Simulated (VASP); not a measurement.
A run of VASP 6.6.1 is set up as follows.

The input INCAR:

```
PREC     = Accurate       # precision mode
ENCUT    = 520            # plane-wave cutoff, eV
EDIFF    = 1E-6           # SCF threshold, eV
ISMEAR   = -1             # smearing method
SIGMA    = 0.05           # smearing width, eV
LREAL    = False          # projectors in reciprocal space
LASPH    = True           # aspherical terms in the spheres
NELM     = 60             # most SCF steps
ALGO     = Normal         # electronic algorithm
ISIF     = 2              # what is computed and relaxed
LWAVE    = False          # write WAVECAR
LCHARG   = False          # write CHGCAR
GGA      = PS             # functional
NBANDS   = 19             # bands
```

Contents of KPOINTS:

```
regular mesh
0
Gamma
  14 14 7
```

Contents of POSCAR:

```
Cd
1.0
    2.8895063329      0.0000000000      0.0000000000
   -1.4447531664      2.5023858886      0.0000000000
    0.0000000000      0.0000000000      5.6176500000
Cd
2
Direct
    0.3333333333      0.6666666667      0.2500000000
    0.6666666667      0.3333333333      0.7500000000
```

Potentials or basis: VASP PAW PBE potentials, release 64 (Cd).

Command:

```sh
$ cat potpaw_PBE.64/Cd/POTCAR > POTCAR
$ mpirun -np 1 vasp_std > vasp.out
```

**Question.** Predict the pressure.

**Answer.** 3.6 GPa.

**Question.** Predict the band gap on the k mesh.

**Answer.** Zero (bands 12 and 13 overlap by 4.90 eV).

Stress tensor (GPa, compression positive):
```
4.84 0.00 0.00
0.00 4.84 0.00
0.00 0.00 1.22
```

Caveat: the cell differs from its parent crystal (equal xx and yy strain of -3 %); the cell stands under pressure; the PAW data sets were made with another functional, which shifts forces and pressure a little.

Cost: the PBEsol single point behind this (2 atoms in its input) took 26 s on one MPI rank of Intel Xeon 6975P-C (Granite Rapids). The host was shared, so the time is rough.
